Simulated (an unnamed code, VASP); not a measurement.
# MoPd in VASP and in the unnamed code

File INCAR:

```
ALGO     = Normal         # electronic algorithm
EDIFF    = 1E-6           # SCF threshold, eV
ENCUT    = 520            # plane-wave cutoff, eV
GGA      = CA             # functional
ISIF     = 2              # what is computed and relaxed
ISMEAR   = -1             # smearing method
LASPH    = True           # aspherical terms in the spheres
LCHARG   = True           # write CHGCAR
LELF     = True           # ELF
LREAL    = False          # projectors in reciprocal space
LVHAR    = True         
LWAVE    = False          # write WAVECAR
NBANDS   = 19             # bands
NELM     = 100            # most SCF steps
PREC     = Accurate       # precision mode
SIGMA    = 0.15           # smearing width, eV
```

File KPOINTS:

```
k-points
0
Gamma
  8 8 4
```

POSCAR

```
MoPd
1.0
    2.7985487607      0.0000000000      0.0000000000
   -1.3992743803      2.4236059309      0.0000000000
    0.0000000000      0.0000000000      4.5739679674
Mo Pd
1 1
Direct
    0.6630700000      0.3289700000      0.5247000000
    0.3378300000      0.6529100000      0.0016800000
```

Input for the unnamed code:

```yaml
crystal:
  lattice:
    - [2.79854876065294, 0.0, 0.0]
    - [-1.39927438032647, 2.4236059308853717, 0.0]
    - [0.0, 0.0, 4.573967967422873]
  atoms:
    - { symbol: Mo, position: [0.66307, 0.32897, 0.5247] }
    - { symbol: Pd, position: [0.33783, 0.65291, 0.00168] }
basis:
  ecutwfc: 540.0
  xc_grid: 2
kpoints:
  mp_grid:
    grid: [8, 8, 4]
hamiltonian:
  xc: lda
scf:
  convergence:
    dr2_threshold: 1.0e-09
  occupations:
    method: fermi_dirac
    width: 0.15
output:
  forces: true
  stress: true
```

Alike in both runs: task single point; functional LDA; k mesh 8 × 8 × 4; occupations fermi-dirac, width 0.15 eV; no spin polarisation.

|  | VASP | unnamed code |
| --- | --- | --- |
| version | VASP 6.6.1 | unnamed code |
| potentials or method | VASP PAW LDA potentials, release 64 (Mo_sv, Pd), cutoff 520 eV | plane waves, PAW |
| valence electrons in the cell | 24 | 32 |

|  | VASP | unnamed code | unnamed code less VASP |
| --- | --- | --- | --- |
| pressure (GPa) | -13.9 | -14.5 | -0.64 |
| traceless stress, the component that is largest in VASP (GPa) | 2.94 | 2.85 | -0.089 |
| rms of the force components (eV/Å) | 0.402 | 0.395 | -0.0076 |

LDA's correlation is that of Perdew and Zunger in VASP and of Perdew and Wang (1992) in the unnamed code. Atom by atom the forces differ by 0.008 eV/Å (rms over components). VASP's potentials hold 24 valence electrons a cell and the unnamed code's 32, so a difference there can come from the potentials and not from the codes. The unnamed code's warnings: stress scf threshold loose.
